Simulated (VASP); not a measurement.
Set up this calculation in VASP 6.6.1, as the native input.

| Quantity | Value |
| --- | --- |
| Task | electric field gradients |
| Functional | LDA |
| Potentials or basis | VASP PAW LDA potentials, release 64 (Tl_d) |
| Cutoff | 400 eV |
| k mesh | 13 × 13 × 13 |
| Occupations | fermi-dirac, width 0.05 eV |
| Spin | no spin polarisation |
| Dipole correction | no |
| Further INCAR settings | ALGO = Normal; EDIFF = 1e-08; NBANDS = 12 |

The structure of Tl lies in POSCAR:

```
Tl
1.0
   -1.9021800000      1.9021800000      1.9410000000
    1.9021800000     -1.9021800000      1.9410000000
    1.9021800000      1.9021800000     -1.9410000000
Tl
1
Direct
    0.0000000000      0.0000000000      0.0000000000
```

This cell differs from its parent crystal: equal xx and yy strain of -2 %.

The input as run:

INCAR

```
SYSTEM = Tl
PREC = Accurate ; ENCUT = 400
EDIFF = 1E-8 ; ISMEAR = -1
SIGMA = 0.05 ; LREAL = .False.
LASPH = .True. ; NELM = 120
ALGO = Normal ; ISIF = 2
LWAVE = .False. ; LCHARG = .False.
LEFG = .True. ; NBANDS = 12
GGA_COMPAT = .False.
```

KPOINTS

```
regular mesh
0
Gamma
  13 13 13
  0 0 0
```

Potentials or basis: VASP PAW LDA potentials, release 64 (Tl_d).

Run with:

```console
$ cat potpaw_LDA.64/Tl_d/POTCAR > POTCAR
$ mpirun -np 1 vasp_std > vasp.out
```

It gave:

The pressure is -1.2 GPa and the band gap on the k mesh is zero (an odd number of electrons rules out a gap without spin polarisation). The largest electric field gradient by atom is Tl -0.8 V/Å².

Caveat: the cell differs from its parent crystal (equal xx and yy strain of -2 %); without QUAD_EFG the Cq values of the log hold for a quadrupole moment of 1 mb, not for the nuclei; spin-orbit coupling is left out, which moves the levels of the heavy elements.

It took 18 s on 1 thread of Intel Xeon 8481C, with other jobs on the host, peak memory 0.16 GiB.
